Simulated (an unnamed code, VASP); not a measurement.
**Zn8H: VASP beside the unnamed code**

```
Zn H
1.0
    -3.13607    3.30578    3.13607
     3.13607   -3.30578    3.13607
     3.13607    3.30578   -3.13607
Zn H
8 1
Direct
  0.93444 0.03126 0.96570
  0.09683 0.03126 0.56556
  0.00619 0.54448 0.96171
  0.93444 0.46874 0.40317
  0.41724 0.95552 0.96171
  0.53829 0.95552 0.49381
  0.53829 0.54448 0.08276
  0.53430 0.46874 0.56556
  0.12500 0.25000 0.37500
```

Alike in both runs: task relaxation of cell and atoms; functional PBE; k mesh 8 × 8 × 8; occupations gaussian, width 0.1 eV; no spin polarisation.

|  | VASP | unnamed code |
| --- | --- | --- |
| version | VASP 6.6.1 | unnamed code |
| potentials or method | VASP PAW PBE potentials, release 64 (Zn, H) | scalar-relativistic, plane waves, PAW |
| plane-wave cutoff (eV) | 500 | 420 |
| valence electrons in the cell | 97 | 97 |

The unnamed code gave:

| Item | Value |
| --- | --- |
| gap on the k mesh at the Fermi level, each at its own relaxed structure (eV) | none |
| relaxed volume (Å³/atom) | 14.48 |
| relaxed length of the cell vector where the two differ most in proportion (Å) | 5.535 |

Question: What did VASP give for the same quantities?

Answer: gap on the k mesh at the Fermi level, each at its own relaxed structure (eV): none; relaxed volume (Å³/atom): 14.51; relaxed length of the cell vector where the two differ most in proportion (Å): 5.540.

A gap of «none» marks a metal or a gap that the smearing closes.

How long it took:

|  | VASP | unnamed code |
| --- | --- | --- |
| wall time | not given | 23 s |
| run on | 1 core | 2 threads |
| processor | AMD EPYC 9R14 (Zen 4) | AMD EPYC 9R45 (Zen 5) |
| launch command | `mpirun -np 1 vasp_std > vasp.out` | `dft run input.yaml --threads 2 --pin off --max-ram 5120MiB --backend cpu --events-out ev --progress --plain --runs-dir out` |

Each time is that of a single run on a host shared with other jobs, which can slow it. The unnamed code's time covers its whole relaxation, of 3 steps. The unnamed code was a development build. These times show the scale of the cost.
